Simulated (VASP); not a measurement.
Here is a VASP 6.6.1 calculation.

File INCAR:

```
SYSTEM = Al14GeN16
PREC = Accurate ; ENCUT = 520
EDIFF = 1E-6 ; ISMEAR = -1
SIGMA = 0.01 ; LREAL = Auto
LASPH = .True. ; NELM = 120
ALGO = Normal ; ISIF = 2
LWAVE = .False. ; LCHARG = .False.
NBANDS = 89 ; NELECT = 138.0
GGA_COMPAT = .False.
```

The input KPOINTS:

```
Automatic mesh
0
Gamma
  1 1 1
  0.25 0.25 0.25
```

File POSCAR:

```
Al14GeN16
1.0
    6.2595139100      0.0000000600      0.0000000000
   -3.1297570100      5.4208980300      0.0000000000
    0.0000000000      0.0000000000     10.0348065900
Ge N Al
1 16 14
Direct
    0.2646366900      0.2574307900      0.3277716000
    0.3560477100      0.1403600800      0.4618420200
    0.1458154700      0.3541874900      0.1845700400
    0.3309253000      0.1677314200      0.9367880300
    0.1687599700      0.3303028400      0.7120546700
    0.3498285700      0.6528292500      0.4255448700
    0.1520586800      0.8471273000      0.1906263500
    0.3294628900      0.6769541700      0.9437386500
    0.1699599900      0.8220215900      0.6890389300
    0.8403075800      0.1492674000      0.4279336100
    0.6506496700      0.3481432700      0.1926921600
    0.8226107700      0.1712252100      0.9439994200
    0.6757871200      0.3287806400      0.6898730600
    0.8409710900      0.6571910000      0.4408404100
    0.6614012100      0.8407834000      0.1846772500
    0.8277674800      0.6708199300      0.9378110500
    0.6697772700      0.8292643200      0.6901185100
    0.3329138600      0.1652136100      0.7397585300
    0.1645515900      0.3348427900      0.9899584300
    0.3304771500      0.7019428700      0.2441997800
    0.1742872600      0.8004475000      0.4983397200
    0.3328601800      0.6576563800      0.7511801700
    0.1625972300      0.8434954300      1.0052011300
    0.8009054200      0.1709446400      0.2469311600
    0.6955980200      0.3235532100      0.4997417300
    0.8412962400      0.1666713100      0.7509630000
    0.6546808500      0.3364714100      1.0059559100
    0.8287923500      0.6749120800      0.2496460000
    0.6749844300      0.8262834500      0.4959031900
    0.8357283700      0.6629708400      0.7482474700
    0.6629866200      0.8377126100      0.9985702500
```

Potentials or basis: VASP PAW LDA potentials, release 64 (Ge_d, N, Al).

Launch:

```bash
$ cat potpaw_LDA.64/Ge_d/POTCAR potpaw_LDA.64/N/POTCAR potpaw_LDA.64/Al/POTCAR > POTCAR
$ mpirun -np 1 vasp_std > vasp.out
```

Q: What does it give for the largest force?

A: 0.470 eV/Å.

Forces in eV/Å, atoms in the order of the input:
```
Ge   0.032 -0.081  0.093
N    0.183 -0.093 -0.423
N   -0.133  0.111  0.316
N    0.188 -0.099  0.100
N   -0.233  0.127  0.209
N    0.095  0.149 -0.101
N   -0.130 -0.122 -0.065
N    0.188 -0.117 -0.065
N   -0.156  0.090  0.042
N   -0.092 -0.104 -0.080
N    0.022  0.195 -0.045
N    0.194 -0.122 -0.067
N   -0.160  0.114  0.028
N    0.121 -0.080 -0.163
N   -0.143  0.070 -0.011
N    0.161 -0.076  0.058
N   -0.165  0.093 -0.117
Al   0.129 -0.071  0.022
Al  -0.132  0.075  0.005
Al   0.100 -0.096  0.094
Al  -0.083  0.097  0.020
Al   0.083 -0.101 -0.020
Al  -0.102  0.092 -0.025
Al   0.135 -0.045  0.086
Al  -0.098  0.020  0.024
Al   0.129 -0.026 -0.007
Al  -0.131  0.036 -0.036
Al   0.081 -0.057  0.069
Al  -0.108  0.038  0.012
Al   0.145 -0.090  0.009
Al  -0.123  0.071  0.039
```

Caveat: the k points lie up to 0.58 Å⁻¹ apart; the cell carries a net charge on a neutralising background, which shifts energy and pressure.

Time and hardware: the LDA single point behind this (31 atoms in its input) took 9.6 min of wall time on one MPI rank of Intel Xeon 8481C. The host was shared with other jobs.
